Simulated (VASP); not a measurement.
Here is a VASP 6.6.1 calculation.

The input INCAR:

```
PREC     = Accurate       # precision mode
ENCUT    = 600            # plane-wave cutoff, eV
EDIFF    = 1E-7           # SCF threshold, eV
ISMEAR   = 0              # smearing method
SIGMA    = 0.1            # smearing width, eV
LREAL    = F              # projectors in reciprocal space
LASPH    = T              # aspherical terms in the spheres
NELM     = 60             # most SCF steps
ALGO     = Fast           # electronic algorithm
ISIF     = 4              # what is computed and relaxed
LWAVE    = F              # write WAVECAR
LCHARG   = F              # write CHGCAR
GGA      = PS             # functional
IBRION   = 2              # ionic algorithm
NSW      = 50             # ionic steps
EDIFFG   = -0.01          # ionic threshold
```

The input KPOINTS:

```
Automatic mesh
0
Gamma
  12 12 4
```

Contents of POSCAR:

```
AlCr2C
1.0
    2.8691767566      0.0000000000      0.0000000000
   -1.4345883783      2.4847799592      0.0000000000
    0.0000000000      0.0000000000     12.8260879729
Al Cr C
2 4 2
Direct
    0.6666666667      0.3333333333      0.2500000000
    0.3333333333      0.6666666667      0.7500000000
    0.3333333333      0.6666666667      0.4167729456
    0.6666666667      0.3333333333      0.9167729456
    0.6666666667      0.3333333333      0.5832270544
    0.3333333333      0.6666666667      0.0832270544
    0.0000000000      0.0000000000      0.5000000000
    0.0000000000      0.0000000000      0.0000000000
```

Potentials or basis: VASP PAW PBE potentials, release 64 (Al, Cr_pv, C).

Command:

```console
$ cat potpaw_PBE.64/Al/POTCAR potpaw_PBE.64/Cr_pv/POTCAR potpaw_PBE.64/C/POTCAR > POTCAR
$ mpirun -np 1 vasp_std > vasp.out
```

(1) What does it give for the band gap on the k mesh?

## Answers

(1) zero (bands 31 and 32 overlap by 0.83 eV).

Caveat: the run has no spin polarisation.

Timing: the PBEsol cell relaxation behind this (8 atoms in its input) needed 34 min of wall time on one MPI rank of virtual AMD Turin. The host was shared with other jobs.
